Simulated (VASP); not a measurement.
# Al3Te2 (R-3c) in VASP: single point with PBE

Aim: the single point of Al3Te2 with PBE.

Everything below comes from runs of VASP 6.6.1. Logs are shortened: lines on timing, memory, paths and dates and some standing lists are left out, and cuts for length are marked.

## 1. The cell of the first run

Symmetry: R-3c, No. 167, trigonal system. The conventional cell has a = 6.882 Å, b = 6.882 Å, c = 21.346 Å, α = 90.00°, β = 90.00°, γ = 120.00°. Within 3.5 Å of Al (site symmetry 2) lie 2 Al at 2.68 Å and 4 Te at 2.82 to 3.28 Å. Within 3.7 Å of Te (site symmetry 3) lie 6 Al at 2.82 to 3.28 Å.

## 2. Single point, PBE

File INCAR:

```
SYSTEM = Al3Te2
ALGO = Normal
EDIFF = 1E-6
ENCUT = 500
GGA = PE
GGA_COMPAT = .FALSE.
ISIF = 2
ISMEAR = 0
LASPH = .TRUE.
LCHARG = .FALSE.
LREAL = .FALSE.
LWAVE = .FALSE.
NBANDS = 32
NELM = 120
PREC = Accurate
SIGMA = 0.1
```

File KPOINTS:

```
k-points
0
G
  3 3 3
  0 0 0
```

File POSCAR:

```
Al3Te2
1.0
    3.4411190947      1.9867310356      7.1154533329
   -3.4411190947      1.9867310356      7.1154533329
    0.0000000000     -3.9734620713      7.1154533329
Al Te
6 4
Direct
   -0.0249552792      0.5249552792      0.7500000000
    0.7500000000     -0.0249552792      0.5249552792
    0.5249552792      0.7500000000     -0.0249552792
    1.0249552792      0.4750447208      0.2500000000
    0.2500000000      1.0249552792      0.4750447208
    0.4750447208      0.2500000000      1.0249552792
    0.8855556386      0.8855556386      0.8855556386
    0.6144443614      0.6144443614      0.6144443614
    0.1144443614      0.1144443614      0.1144443614
    0.3855556386      0.3855556386      0.3855556386
```

Potentials or basis: VASP PAW PBE potentials, release 64 (Al, Te).

Run with:

```bash
$ cat potpaw_PBE.64/Al/POTCAR potpaw_PBE.64/Te/POTCAR > POTCAR
$ mpirun -np 1 vasp_std > vasp.out
```

OUTCAR:

```text
SYSTEM = Al3Te2
   EDIFF = 1E-6
   ENCUT = 500
   GGA = PE
   ISIF = 2
   ISMEAR = 0
   LASPH = .TRUE.
   LREAL = .FALSE.
   NELM = 120
   PREC = Accurate

 ion  position               nearest neighbor table
   1  0.975  0.525  0.750-   2 2.68   3 2.68   9 2.82  10 2.82   7 3.28   8 3.28
   2  0.750  0.975  0.525-   3 2.68   1 2.68   9 2.82  10 2.82   8 3.28   7 3.28
   3  0.525  0.750  0.975-   2 2.68   1 2.68  10 2.82   9 2.82   7 3.28   8 3.28
   4  0.025  0.475  0.250-   5 2.68   6 2.68   7 2.82   8 2.82   9 3.28  10 3.28
   5  0.250  0.025  0.475-   6 2.68   4 2.68   7 2.82   8 2.82  10 3.28   9 3.28
   6  0.475  0.250  0.025-   5 2.68   4 2.68   8 2.82   7 2.82   9 3.28  10 3.28
   7  0.886  0.886  0.886-   5 2.82   4 2.82   6 2.82   3 3.28   1 3.28   2 3.28
   8  0.614  0.614  0.614-   6 2.82   4 2.82   5 2.82   2 3.28   1 3.28   3 3.28
   9  0.114  0.114  0.114-   2 2.82   1 2.82   3 2.82   6 3.28   4 3.28   5 3.28
  10  0.386  0.386  0.386-   3 2.82   1 2.82   2 2.82   5 3.28   4 3.28   6 3.28

  LATTYP: Found a trigonal (rhomboedric) cell.
 ALAT       =     8.1497286436
 COS(alpha) =     0.6434313920

  Lattice vectors:

 A1 = (   3.4411190947,   1.9867310356,   7.1154533329)
 A2 = (  -3.4411190947,   1.9867310356,   7.1154533329)
 A3 = (   0.0000000000,  -3.9734620713,   7.1154533329)

Analysis of symmetry for initial positions (statically):
=====================================================================
 Subroutine PRICEL returns:
 Original cell was already a primitive cell.

 Routine SETGRP: Setting up the symmetry group for a
 trigonal (rhombohedral) supercell.

 Subroutine GETGRP returns: Found 12 space group operations
 (whereof  6 operations were pure point group operations)
 out of a pool of 12 trial point group operations.

The static configuration has the point symmetry S_6 .
 The point group associated with its full space group is D_3d.

Analysis of symmetry for dynamics (positions and initial velocities):
=====================================================================
 Subroutine PRICEL returns:
 Original cell was already a primitive cell.

 Routine SETGRP: Setting up the symmetry group for a
 trigonal (rhombohedral) supercell.

 Subroutine GETGRP returns: Found 12 space group operations
 (whereof  6 operations were pure point group operations)
 out of a pool of 12 trial point group operations.

The dynamic configuration has the point symmetry S_6 .
 The point group associated with its full space group is D_3d.

 Subroutine INISYM returns: Found 12 space group operations
 (whereof  6 operations are pure point group operations),
 and found     1 'primitive' translations

----------------------------------------------------------------------------------------

                                     Primitive cell

  volume of cell :     291.8721

  direct lattice vectors                    reciprocal lattice vectors
     3.441119095  1.986731036  7.115453333     0.145301568  0.083889899  0.046846394
    -3.441119095  1.986731036  7.115453333    -0.145301568  0.083889899  0.046846394
     0.000000000 -3.973462071  7.115453333     0.000000000 -0.167779799  0.046846394

  length of vectors
     8.149728644  8.149728644  8.149728644     0.174197146  0.174197146  0.174197146

  position of ions in fractional coordinates (direct lattice)
     0.975044721  0.524955279  0.750000000
     0.750000000  0.975044721  0.524955279
     0.524955279  0.750000000  0.975044721
     0.024955279  0.475044721  0.250000000
     0.250000000  0.024955279  0.475044721
     0.475044721  0.250000000  0.024955279
     0.885555639  0.885555639  0.885555639
     0.614444361  0.614444361  0.614444361
     0.114444361  0.114444361  0.114444361
     0.385555639  0.385555639  0.385555639

  ion indices of the primitive-cell ions
   primitive index   ion index
                 1           1
                 2           2
                 3           3
                 4           4
                 5           5
                 6           6
                 7           7
                 8           8
                 9           9
                10          10

----------------------------------------------------------------------------------------

 KPOINTS: k-points

Automatic generation of k-mesh.
 Grid dimensions read from file:
 generate k-points for:    3    3    3

 Generating k-lattice:

  Cartesian coordinates                     Fractional coordinates (reciprocal lattice)
     0.048433856  0.027963300  0.015615465     0.333333333 -0.000000000 -0.000000000
    -0.048433856  0.027963300  0.015615465    -0.000000000  0.333333333 -0.000000000
     0.000000000 -0.055926600  0.015615465    -0.000000000 -0.000000000  0.333333333

  Length of vectors
     0.058065715  0.058065715  0.058065715

  Shift w.r.t. Gamma in fractional coordinates (k-lattice)
     0.000000000  0.000000000  0.000000000

 Subroutine IBZKPT returns following result:
 ===========================================

 Found      6 irreducible k-points:

 Following reciprocal coordinates:
            Coordinates               Weight
  0.000000  0.000000  0.000000      1.000000
  0.333333 -0.000000 -0.000000      6.000000
  0.333333  0.333333 -0.000000      6.000000
 -0.333333  0.333333  0.000000      6.000000
  0.333333  0.333333  0.333333      2.000000
 -0.333333  0.333333  0.333333      6.000000
   k-points           NKPTS =      6   k-points in BZ     NKDIM =      6   number of bands    NBANDS=     32
   number of dos      NEDOS =    301   number of ions     NIONS =     10
   total plane-waves  NPLWV = 216000
   dimension x,y,z NGX =    60 NGY =   60 NGZ =   60
   dimension x,y,z NGXF=   120 NGYF=  120 NGZF=  120
   ions per type =               6   4
   NGX,Y,Z   is equivalent  to a cutoff of  12.24, 12.24, 12.24 a.u.
   NGXF,Y,Z  is equivalent  to a cutoff of  24.48, 24.48, 24.48 a.u.
 SYSTEM =  Al3Te2
   PREC   = accura    normal or accurate (medium, high low for compatibility)
   ISTART =      0    job   : 0-new  1-cont  2-samecut
   ICHARG =      2    charge: 1-file 2-atom 10-const
   ISPIN  =      1    spin polarized calculation?
   LNONCOLLINEAR =      F non collinear calculations
   LSORBIT =      F    spin-orbit coupling
   LASPH  =      T    aspherical Exc in radial PAW
   ENCUT  =  500.0 eV  36.75 Ry    6.06 a.u.  14.86 14.86 14.86*2*pi/ulx,y,z
   NELM   =    120;   NELMIN=  2; NELMDL= -5     # of ELM steps
   EDIFF  = 0.1E-05   stopping-criterion for ELM
   LREAL  =      F    real-space projection
[... 7 lines left out ...]
   TEBEG  =    0.0;   TEEND  =   0.0 temperature during run
   PSTRESS=    0.0 pullay stress
   NELECT =      42.0000    total number of electrons
   NUPDOWN=      -1.0000    fix difference up-down
   EMIN   =  10.00;   EMAX   =-10.00  energy-range for DOS
   EFERMI =   0.00;   METHOD = LEGACY
   ISMEAR =     0;   SIGMA  =   0.10  broadening in eV -4-tet -1-fermi 0-gaus
   EFERMI_NEDOS =   21; number of points for ismear=-14 and -15
   IALGO  =     38    algorithm
   IMIX   =      4    mixing-type and parameters
     AMIX     =   0.40;   BMIX     =  1.00
     AMIX_MAG =   1.60;   BMIX_MAG =  1.00
  volume/ion in A,a.u.               =      29.19       196.97
  Fermi-wavevector in a.u.,A,eV,Ry     =   0.857881  1.621160 10.013342  0.735960
  Thomas-Fermi vector in A             =   1.975001
   LORBIT       =      0    0 simple, 1 ext, 2 COOP (PROOUT), +10 PAW based schemes
   GGA     = PE    functional components
   LHFCALC =     F    Hartree Fock is set to
   AEXX    =    0.0000 exact exchange contribution
   IVDW    =     0    specifies the selected vdW correction
   LEPSILON=     F    determine dielectric tensor
   LRPA    =     F    only Hartree local field effects (RPA)
 non-spin polarized calculation
 Gauss-broadening in eV      SIGMA  =   0.10
  energy-cutoff  :      500.00
  volume of cell :      291.87
 maximum number of plane-waves:      7434
   NGX = 29   NGY = 29   NGZ = 29

 number of electron      42.0000000 magnetization

 Free energy of the ion-electron system (eV)
  ---------------------------------------------------
  ext. energy  EPLUGINS =         0.00000000
  ---------------------------------------------------
  free energy    TOTEN  =       -33.82925183 eV

  energy without entropy =      -33.80095012  energy(sigma->0) =      -33.81510098

 E-fermi :   5.1165     XC(G=0):  -8.6185

 val. band max:        5.1139018616   @ k =  -0.3333   0.3333   0.3333
 cond. band min:       5.1866799555   @ k =  -0.3333   0.3333   0.0000
 fundamental gap:      0.0727780939
 Fermi energy:         5.1165158387

 k-point     1 :       0.0000    0.0000    0.0000
  band No.  band energies     occupation
      1      -7.2707      2.00000
      2      -6.5321      2.00000
      3      -6.2913      2.00000
      4      -6.0245      2.00000
      5      -1.8366      2.00000
      6      -0.6348      2.00000
[... 24 lines left out ...]
     31       8.8674      0.00000
     32       8.8681      0.00000

 k-point     2 :       0.3333   -0.0000   -0.0000
  band No.  band energies     occupation
      1      -7.0025      2.00000
      2      -6.5491      2.00000
      3      -6.4098      2.00000
      4      -6.2293      2.00000
      5      -2.1108      2.00000
      6      -1.5229      2.00000
[... 24 lines left out ...]
     31       8.0035      0.00000
     32       8.5997      0.00000

 k-point     3 :       0.3333    0.3333   -0.0000
  band No.  band energies     occupation
      1      -6.9516      2.00000
      2      -6.6151      2.00000
      3      -6.3269      2.00000
      4      -6.3109      2.00000
      5      -2.1983      2.00000
      6      -1.5069      2.00000
[... 24 lines left out ...]
     31       8.1481      0.00000
     32       8.4248      0.00000

 k-point     4 :      -0.3333    0.3333    0.0000
  band No.  band energies     occupation
      1      -6.6169      2.00000
      2      -6.5704      2.00000
      3      -6.5499      2.00000
      4      -6.5002      2.00000
      5      -2.1328      2.00000
      6      -2.0899      2.00000
[... 24 lines left out ...]
     31       7.7721      0.00000
     32       7.7797      0.00000

 k-point     5 :       0.3333    0.3333    0.3333
  band No.  band energies     occupation
      1      -7.1192      2.00000
      2      -6.7674      2.00000
      3      -6.2037      2.00000
      4      -6.0862      2.00000
      5      -1.5525      2.00000
      6      -0.9030      2.00000
[... 24 lines left out ...]
     31       9.2370      0.00000
     32       9.2373      0.00000

 k-point     6 :      -0.3333    0.3333    0.3333
  band No.  band energies     occupation
      1      -6.8278      2.00000
      2      -6.7051      2.00000
      3      -6.4339      2.00000
      4      -6.2663      2.00000
      5      -1.8662      2.00000
      6      -1.7859      2.00000
[... 24 lines left out ...]
     31       8.4315      0.00000
     32       8.6064      0.00000

------------------------ aborting loop because EDIFF is reached ----------------------------------------

  FORCE on cell =-STRESS in cart. coord.  units (eV):
  Direction    XX          YY          ZZ          XY          YZ          ZX
  --------------------------------------------------------------------------------------
  -------------------------------------------------------------------------------------
  Total        0.2104422      0.2104422      0.4153206      0.0000000     -0.0000000      0.0000000
  in kB        1.1551831      1.1551831      2.2798246      0.0000000     -0.0000000      0.0000000
  external PRESSURE =       1.5300636 kB  Pullay stress =       0.0000000 kB

 VOLUME and BASIS-vectors are now :
 -----------------------------------------------------------------------------
  energy-cutoff  :      500.00
  volume of cell :      291.87
      direct lattice vectors                 reciprocal lattice vectors
     3.441119095  1.986731036  7.115453333     0.145301568  0.083889899  0.046846394
    -3.441119095  1.986731036  7.115453333    -0.145301568  0.083889899  0.046846394
     0.000000000 -3.973462071  7.115453333     0.000000000 -0.167779799  0.046846394

 POSITION                                       TOTAL-FORCE (eV/Angst)
 -----------------------------------------------------------------------------------
      1.54881     -0.00000     16.00977         0.027066      0.000000     -0.000000
     -0.77441      1.34131     16.00977        -0.013533      0.023440      0.000000
     -0.77441     -1.34131     16.00977        -0.013533     -0.023440      0.000000
     -1.54881     -0.00000      5.33659        -0.027066      0.000000     -0.000000
      0.77441     -1.34131      5.33659         0.013533     -0.023440      0.000000
      0.77441      1.34131      5.33659         0.013533      0.023440      0.000000
      0.00000     -0.00000     18.90339        -0.000000     -0.000000      0.000979
      0.00000     -0.00000     13.11615        -0.000000      0.000000     -0.000979
      0.00000     -0.00000      2.44297        -0.000000      0.000000     -0.000979
      0.00000     -0.00000      8.23021        -0.000000     -0.000000      0.000979
 -----------------------------------------------------------------------------------
    total drift:                                0.000000     -0.000000     -0.000000

  FREE ENERGIE OF THE ION-ELECTRON SYSTEM (eV)
  ---------------------------------------------------
  free  energy   TOTEN  =       -33.8292518321 eV

  energy  without entropy=      -33.8009501213  energy(sigma->0) =      -33.81510098
```

Wall time 97 s (1 thread of Intel Xeon (Emerald Rapids), shared host); peak memory 0.48 GiB.

What came out:

* Free energy: -33.8293 eV
* Pressure: 0.2 GPa
* Largest force: 0.027 eV/Å
* Band gap on the k mesh: zero (bands 21 and 22 overlap by 1.20 eV)

Forces in eV/Å, atoms in the order of the input:
```
Al   0.027  0.000  0.000
Al  -0.014  0.023  0.000
Al  -0.014 -0.023  0.000
Al  -0.027  0.000  0.000
Al   0.014 -0.023  0.000
Al   0.014  0.023  0.000
Te   0.000  0.000  0.001
Te   0.000  0.000 -0.001
Te   0.000  0.000 -0.001
Te   0.000  0.000  0.001
```

Stress tensor (GPa, compression positive):
```
0.12 0.00 0.00
0.00 0.12 0.00
0.00 0.00 0.23
```

Levels at points of the mesh, in eV from the Fermi level:
| k point | band 17 | band 18 | band 19 | band 20 | band 21 | band 22 | band 23 | band 24 | band 25 | band 26 |
| --- | --- | --- | --- | --- | --- | --- | --- | --- | --- | --- |
| (0.00, 0.00, 0.00) | -2.41 | -1.32 | -1.32 | -0.56 | 1.20 | 1.20 | 1.45 | 1.46 | 1.46 | 1.93 |

Caveat: the k points lie up to 0.36 Å⁻¹ apart, too coarse for converged energies and pressures of a metal; spin-orbit coupling is left out, which moves the levels of the heavy elements.

The gap in the log of VASP goes by the Fermi energy; the results here count the filled bands.